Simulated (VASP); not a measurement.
Set up this calculation in VASP 6.6.1, as the native input.

| Quantity | Value |
| --- | --- |
| Task | single point |
| Functional | LDA |
| Potentials or basis | VASP PAW LDA potentials, release 64 (W_sv, Au) |
| Cutoff | 500 eV |
| k mesh | 16 × 16 × 16 |
| Occupations | gaussian, width 0.1 eV |
| Spin | no spin polarisation |
| Dipole correction | no |
| Further INCAR settings | ALGO = Normal; EDIFF = 1e-06; NBANDS = 20 |

The structure of WAu lies in POSCAR:

```
WAu
1.0
    0.0000000000      2.9092072204      2.9092072204
    2.9092072204      0.0000000000      2.9092072204
    2.9092072204      2.9092072204      0.0000000000
W Au
1 1
Direct
    0.0000000000      0.0000000000      0.0000000000
    0.2500000000      0.2500000000      0.2500000000
```

The input as run:

INCAR

```
SYSTEM = WAu
PREC     = Accurate       ! precision mode
ENCUT    = 500            ! plane-wave cutoff, eV
EDIFF    = 1E-6           ! SCF threshold, eV
ISMEAR   = 0              ! smearing method
SIGMA    = 0.1            ! smearing width, eV
LREAL    = .False.        ! projectors in reciprocal space
LASPH    = .True.         ! aspherical terms in the spheres
NELM     = 120            ! most SCF steps
ALGO     = Normal         ! electronic algorithm
ISIF     = 2              ! what is computed and relaxed
LWAVE    = .False.        ! write WAVECAR
LCHARG   = .False.        ! write CHGCAR
NBANDS   = 20             ! bands
GGA_COMPAT= .False.
```

KPOINTS

```
Automatic mesh
0
Gamma
  16 16 16
  0 0 0
```

Potentials or basis: VASP PAW LDA potentials, release 64 (W_sv, Au).

Run with:

```console
$ cat potpaw_LDA.64/W_sv/POTCAR potpaw_LDA.64/Au/POTCAR > POTCAR
$ mpirun -np 1 vasp_std > vasp.out
```

It gave:

The pressure is -7.0 GPa and the band gap on the k mesh is zero (an odd number of electrons rules out a gap without spin polarisation).

Caveat: the cell stands under tension; spin-orbit coupling is left out, which moves the levels of the heavy elements.

Run time: 100 s on 1 thread of Intel(R) Xeon(R) Processor (Emerald Rapids), with other jobs on the host, peak memory 0.25 GiB.
